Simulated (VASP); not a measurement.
# NbTeS in VASP: notebook

NbTeS is run at these levels: PBE+D3(BJ); tasks: single point.

Everything below comes from runs of VASP 6.6.1. Logs are shortened: lines on timing, memory, paths and dates and some standing lists are left out, and cuts for length are marked.

### 1 The cell of the first run

The cell holds a slab with vacuum, 6 atoms: a = 3.488 Å, b = 3.488 Å, c = 24.256 Å, α = 90.00°, β = 90.00°, γ = 120.00°.

### 2 Single point, PBE+D3(BJ) (layers slid over each other, then relaxed in part)

INCAR

```
PREC = Accurate ; ENCUT = 400
EDIFF = 1E-6 ; ISMEAR = 0
SIGMA = 0.1 ; LREAL = False
LASPH = True ; NELM = 120
ALGO = Normal ; ISIF = 2
LWAVE = False ; LCHARG = False
LDIPOL = True ; IDIPOL = 3
DIPOL = 0.5 0.5 0.399 ; GGA = PE
IVDW = 12 ; NBANDS = 34
GGA_COMPAT = False ; NELMDL = -8
```

KPOINTS

```
regular mesh
0
Gamma
  12 12 1
```

POSCAR

```
NbTeS
1.0
    3.4877321078      0.0000000000      0.0000000000
   -1.7438660539      3.0204646069      0.0000000000
    0.0000000000      0.0000000000     24.2555337289
Nb S Te
2 2 2
Direct
    0.0000000000      0.0000000000      0.2663631160
    0.0000000000      0.1666666667      0.5465951677
    0.3333333333      0.6666666667      0.3246178381
    0.3333333333      0.8333333333      0.6050754036
    0.3333333333      0.6666666667      0.1855246745
    0.3333333333      0.8333333333      0.4657232045
```

Potentials or basis: VASP PAW PBE potentials, release 64 (Nb_sv, S, Te).

The run is started by

```console
$ cat potpaw_PBE.64/Nb_sv/POTCAR potpaw_PBE.64/S/POTCAR potpaw_PBE.64/Te/POTCAR > POTCAR
$ mpirun -np 1 vasp_std > vasp.out
```

OUTCAR:

```text
PREC = Accurate
   ENCUT = 400
   EDIFF = 1E-6
   ISMEAR = 0
   LREAL = False
   LASPH = True
   NELM = 120
   ISIF = 2
   GGA = PE
   IVDW = 12
   NELMDL = -8
 IVDW          = 12

 ion  position               nearest neighbor table
   1  0.000  0.000  0.266-   3 2.46   3 2.46   3 2.46   5 2.81   5 2.81   5 2.81
   2  0.000  0.167  0.547-   4 2.46   4 2.46   4 2.46   6 2.81   6 2.81   6 2.81
   3  0.333  0.667  0.325-   1 2.46   1 2.46   1 2.46
   4  0.333  0.833  0.605-   2 2.46   2 2.46   2 2.46
   5  0.333  0.667  0.186-   1 2.81   1 2.81   1 2.81
   6  0.333  0.833  0.466-   2 2.81   2 2.81   2 2.81

  LATTYP: Found a hexagonal cell.
 ALAT       =     3.4877321078
 C/A-ratio  =     6.9545288971

  Lattice vectors:

 A1 = (   3.4877321078,   0.0000000000,   0.0000000000)
 A2 = (  -1.7438660539,   3.0204646069,   0.0000000000)
 A3 = (   0.0000000000,   0.0000000000,  24.2555337289)

Analysis of symmetry for initial positions (statically):
=====================================================================
 Subroutine PRICEL returns:
 Original cell was already a primitive cell.

 Routine SETGRP: Setting up the symmetry group for a
 hexagonal supercell.

 Subroutine GETGRP returns: Found  1 space group operations
 (whereof  1 operations were pure point group operations)
 out of a pool of 24 trial point group operations.

The static configuration has the point symmetry C_1 .

Analysis of symmetry for dynamics (positions and initial velocities):
=====================================================================
 Subroutine PRICEL returns:
 Original cell was already a primitive cell.

 Routine SETGRP: Setting up the symmetry group for a
 hexagonal supercell.

 Subroutine GETGRP returns: Found  1 space group operations
 (whereof  1 operations were pure point group operations)
 out of a pool of 24 trial point group operations.

The dynamic configuration has the point symmetry C_1 .

 Subroutine INISYM returns: Found  1 space group operations
 (whereof  1 operations are pure point group operations),
 and found     1 'primitive' translations

----------------------------------------------------------------------------------------

                                     Primitive cell

  volume of cell :     255.5217

  direct lattice vectors                    reciprocal lattice vectors
     3.487732108  0.000000000  0.000000000     0.286719269  0.165537447  0.000000000
    -1.743866054  3.020464607  0.000000000     0.000000000  0.331074894  0.000000000
     0.000000000  0.000000000 24.255533729     0.000000000  0.000000000  0.041227705

  length of vectors
     3.487732108  3.487732108 24.255533729     0.331074894  0.331074894  0.041227705

  position of ions in fractional coordinates (direct lattice)
     0.000000000  0.000000000  0.266363116
     0.000000000  0.166666667  0.546595168
     0.333333333  0.666666667  0.324617838
     0.333333333  0.833333333  0.605075404
     0.333333333  0.666666667  0.185524675
     0.333333333  0.833333333  0.465723205

  ion indices of the primitive-cell ions
   primitive index   ion index
                 1           1
                 2           2
                 3           3
                 4           4
                 5           5
                 6           6

----------------------------------------------------------------------------------------

 KPOINTS: regular mesh

Automatic generation of k-mesh.
 Grid dimensions read from file:
 generate k-points for:   12   12    1

 Generating k-lattice:

  Cartesian coordinates                     Fractional coordinates (reciprocal lattice)
     0.023893272  0.013794787  0.000000000     0.083333333  0.000000000  0.000000000
     0.000000000  0.027589575  0.000000000     0.000000000  0.083333333  0.000000000
     0.000000000  0.000000000  0.041227705     0.000000000  0.000000000  1.000000000

  Length of vectors
     0.027589575  0.027589575  0.041227705

  Shift w.r.t. Gamma in fractional coordinates (k-lattice)
     0.000000000  0.000000000  0.000000000

 Subroutine IBZKPT returns following result:
 ===========================================

 Found     74 irreducible k-points:

 Following reciprocal coordinates:
            Coordinates               Weight
  0.000000  0.000000  0.000000      1.000000
  0.083333  0.000000  0.000000      2.000000
  0.000000  0.083333  0.000000      2.000000
 -0.083333  0.083333  0.000000      2.000000
  0.166667  0.000000  0.000000      2.000000
  0.000000  0.166667  0.000000      2.000000
[... 16 lines left out ...]
  0.166667  0.083333  0.000000      2.000000
 -0.083333  0.250000  0.000000      2.000000
 [... further k-points ...]
   k-points           NKPTS =     74   k-points in BZ     NKDIM =     74   number of bands    NBANDS=     34
   number of dos      NEDOS =    301   number of ions     NIONS =      6
   total plane-waves  NPLWV =  92160
   dimension x,y,z NGX =    24 NGY =   24 NGZ =  160
   dimension x,y,z NGXF=    48 NGYF=   48 NGZF=  320
   ions per type =               2   2   2
   NGX,Y,Z   is equivalent  to a cutoff of  11.44, 11.44, 10.97 a.u.
   NGXF,Y,Z  is equivalent  to a cutoff of  22.88, 22.88, 21.93 a.u.
 SYSTEM =  unknown system
   PREC   = accura    normal or accurate (medium, high low for compatibility)
   ISTART =      0    job   : 0-new  1-cont  2-samecut
   ICHARG =      2    charge: 1-file 2-atom 10-const
   ISPIN  =      1    spin polarized calculation?
   LNONCOLLINEAR =      F non collinear calculations
   LSORBIT =      F    spin-orbit coupling
   LASPH  =      T    aspherical Exc in radial PAW
   ENCUT  =  400.0 eV  29.40 Ry    5.42 a.u.   5.69  5.69 39.55*2*pi/ulx,y,z
   NELM   =    120;   NELMIN=  2; NELMDL= -8     # of ELM steps
   EDIFF  = 0.1E-05   stopping-criterion for ELM
   LREAL  =      F    real-space projection
   EDIFFG = 0.1E-04   stopping-criterion for IOM
   NSW    =      0    number of steps for IOM
   IBRION =     -1    ionic relax: 0-MD 1-quasi-New 2-CG
   NFREE  =      0    steps in history (QN), initial steepest desc. (CG)
   ISIF   =      2    stress and relaxation
   ISYM   =      2    0-nonsym 1-usesym 2-fastsym
   POTIM  = 0.5000    time-step for ionic-motion
   TEBEG  =    0.0;   TEEND  =   0.0 temperature during run
   PSTRESS=    0.0 pullay stress
   NELECT =      50.0000    total number of electrons
   NUPDOWN=      -1.0000    fix difference up-down
   EMIN   =  10.00;   EMAX   =-10.00  energy-range for DOS
   EFERMI =   0.00;   METHOD = LEGACY
   ISMEAR =     0;   SIGMA  =   0.10  broadening in eV -4-tet -1-fermi 0-gaus
   EFERMI_NEDOS =   21; number of points for ismear=-14 and -15
   IALGO  =     38    algorithm
   IMIX   =      4    mixing-type and parameters
     AMIX     =   0.40;   BMIX     =  1.00
     AMIX_MAG =   1.60;   BMIX_MAG =  1.00
  volume/ion in A,a.u.               =      42.59       287.39
  Fermi-wavevector in a.u.,A,eV,Ry     =   0.950435  1.796061 12.290497  0.903326
  Thomas-Fermi vector in A             =   2.078811
   LORBIT       =      0    0 simple, 1 ext, 2 COOP (PROOUT), +10 PAW based schemes
   GGA     = PE    functional components
   LHFCALC =     F    Hartree Fock is set to
   AEXX    =    0.0000 exact exchange contribution
   IVDW    =    12    specifies the selected vdW correction
   LEPSILON=     F    determine dielectric tensor
   LRPA    =     F    only Hartree local field effects (RPA)
 non-spin polarized calculation
 Gauss-broadening in eV      SIGMA  =   0.10
  energy-cutoff  :      400.00
  volume of cell :      255.52
 maximum number of plane-waves:      4673
   NGX = 11   NGY = 11   NGZ = 79

 dipolmoment           0.000000      0.000000     -0.384335 electrons x Angstroem

 number of electron      50.0000002 magnetization

 dipolmoment           0.000000      0.000000      0.036774 electrons x Angstroem

 Free energy of the ion-electron system (eV)
  ---------------------------------------------------
  ext. energy  EPLUGINS =         0.00000000
  ---------------------------------------------------
  free energy    TOTEN  =       -39.31956322 eV

  energy without entropy =      -39.27376605  energy(sigma->0) =      -39.29666464

 E-fermi :   1.4836     XC(G=0):  -5.9918

 val. band max:        1.4816087661   @ k =   0.0000   0.2500   0.0000
 cond. band min:       1.4851974033   @ k =  -0.0833   0.5000   0.0000
 fundamental gap:      0.0035886372
 Fermi energy:         1.4835533351

 k-point     1 :       0.0000    0.0000    0.0000
  band No.  band energies     occupation
      1     -53.5639      2.00000
      2     -53.5472      2.00000
      3     -29.6728      2.00000
      4     -29.6566      2.00000
      5     -29.5507      2.00000
      6     -29.5491      2.00000
[... 26 lines left out ...]
     33       4.9535      0.00000
     34       4.9761      0.00000

 k-point     2 :       0.0833    0.0000    0.0000
  band No.  band energies     occupation
      1     -53.5626      2.00000
      2     -53.5459      2.00000
      3     -29.6694      2.00000
      4     -29.6532      2.00000
      5     -29.5664      2.00000
      6     -29.5542      2.00000
[... 26 lines left out ...]
     33       4.8275      0.00000
     34       4.8585      0.00000

 k-point     3 :       0.0000    0.0833    0.0000
  band No.  band energies     occupation
      1     -53.5626      2.00000
      2     -53.5459      2.00000
      3     -29.6694      2.00000
      4     -29.6532      2.00000
      5     -29.5671      2.00000
      6     -29.5545      2.00000
[... 26 lines left out ...]
     33       4.8204      0.00000
     34       4.8729      0.00000
[... 704 lines left out ...]
 k-point    23 :       0.1667    0.0833    0.0000
  band No.  band energies     occupation
      1     -53.5559      2.00000
      2     -53.5392      2.00000
      3     -29.6557      2.00000
      4     -29.6434      2.00000
      5     -29.6415      2.00000
      6     -29.6293      2.00000
[... 26 lines left out ...]
     33       5.1778      0.00000
     34       5.3044      0.00000

 k-point    24 :      -0.0833    0.2500    0.0000
  band No.  band energies     occupation
      1     -53.5559      2.00000
      2     -53.5392      2.00000
      3     -29.6557      2.00000
      4     -29.6434      2.00000
      5     -29.6415      2.00000
      6     -29.6293      2.00000
[... 26 lines left out ...]
     33       5.1712      0.00000
     34       5.3226      0.00000

 [... further k-points ...]

------------------------ aborting loop because EDIFF is reached ----------------------------------------

 vacuum level on the upper side and lower side of the slab       (xc-potential included)         0.162        -0.468

 Edisp (eV)   -2.39765

 E8    (eV) :    -1.0915

  FORCE on cell =-STRESS in cart. coord.  units (eV):
  Direction    XX          YY          ZZ          XY          YZ          ZX
  --------------------------------------------------------------------------------------
  -------------------------------------------------------------------------------------
  Total      -0.57722    -0.62530    -0.24879    -0.02569     0.18117    -0.11595
  in kB      -3.61932    -3.92075    -1.55997    -0.16106     1.13598    -0.72702
  external pressure =       -3.03 kB  Pullay stress =        0.00 kB

 VOLUME and BASIS-vectors are now :
 -----------------------------------------------------------------------------
  energy-cutoff  :      400.00
  volume of cell :      255.52
      direct lattice vectors                 reciprocal lattice vectors
     3.487732108  0.000000000  0.000000000     0.286719269  0.165537447  0.000000000
    -1.743866054  3.020464607  0.000000000     0.000000000  0.331074894  0.000000000
     0.000000000  0.000000000 24.255533729     0.000000000  0.000000000  0.041227705

 POSITION                                       TOTAL-FORCE (eV/Angst)
 -----------------------------------------------------------------------------------
      0.00000      0.00000      6.46078        -0.007102      0.026450      0.010041
     -0.29064      0.50341     13.25796        -0.008597      0.017581      0.004310
     -0.00000      2.01364      7.87378         0.035105     -0.082142     -0.013503
     -0.29064      2.51705     14.67643        -0.004609      0.004196     -0.009348
     -0.00000      2.01364      4.50000        -0.000287      0.003126      0.001505
     -0.29064      2.51705     11.29636        -0.014510      0.030789      0.006995
 -----------------------------------------------------------------------------------
    total drift:                                0.000168     -0.000221      0.000002

  FREE ENERGIE OF THE ION-ELECTRON SYSTEM (eV)
  ---------------------------------------------------
  free  energy   TOTEN  =       -41.7172140837 eV

  energy  without entropy=      -41.6714169142  energy(sigma->0) =      -41.69431550

 vacuum level on the upper side and lower side of the slab         6.922         6.267
```

It took 26 min on 1 thread of Oxide Virtual Turin-like, shared host; peak memory 0.53 GiB.

What came out:

* Free energy: -41.7172 eV
* Largest force: 0.090 eV/Å
* Band gap on the k mesh: zero (bands 25 and 26 overlap by 1.07 eV)
* Dispersion energy per atom: -0.400 eV

Forces in eV/Å, atoms in the order of the input:
```
Nb  -0.007  0.026  0.010
Nb  -0.009  0.018  0.004
S    0.035 -0.082 -0.014
S   -0.005  0.004 -0.009
Te   0.000  0.003  0.002
Te  -0.015  0.031  0.007
```

Levels at points of the mesh, in eV from the Fermi level:
| k point | band 21 | band 22 | band 23 | band 24 | band 25 | band 26 | band 27 | band 28 | band 29 | band 30 |
| --- | --- | --- | --- | --- | --- | --- | --- | --- | --- | --- |
| (0.00, 0.00, 0.00) | -0.43 | -0.42 | -0.42 | -0.41 | 0.76 | 1.09 | 2.81 | 2.82 | 2.87 | 2.88 |
| (0.50, 0.00, 0.00) | -1.85 | -1.27 | -0.52 | -0.49 | -0.31 | -0.17 | 2.36 | 2.37 | 2.42 | 2.44 |
| (0.00, 0.50, 0.00) | -1.79 | -1.29 | -0.53 | -0.47 | -0.32 | -0.21 | 2.36 | 2.38 | 2.40 | 2.48 |
| (0.50, 0.50, 0.00) | -1.86 | -1.31 | -0.53 | -0.47 | -0.32 | -0.17 | 2.36 | 2.38 | 2.42 | 2.46 |

Caveat: the cell differs from its parent crystal (layers slid over each other, then relaxed in part); spin-orbit coupling is left out, which moves the levels of the heavy elements.

(Part 1 of 2 ends here.)
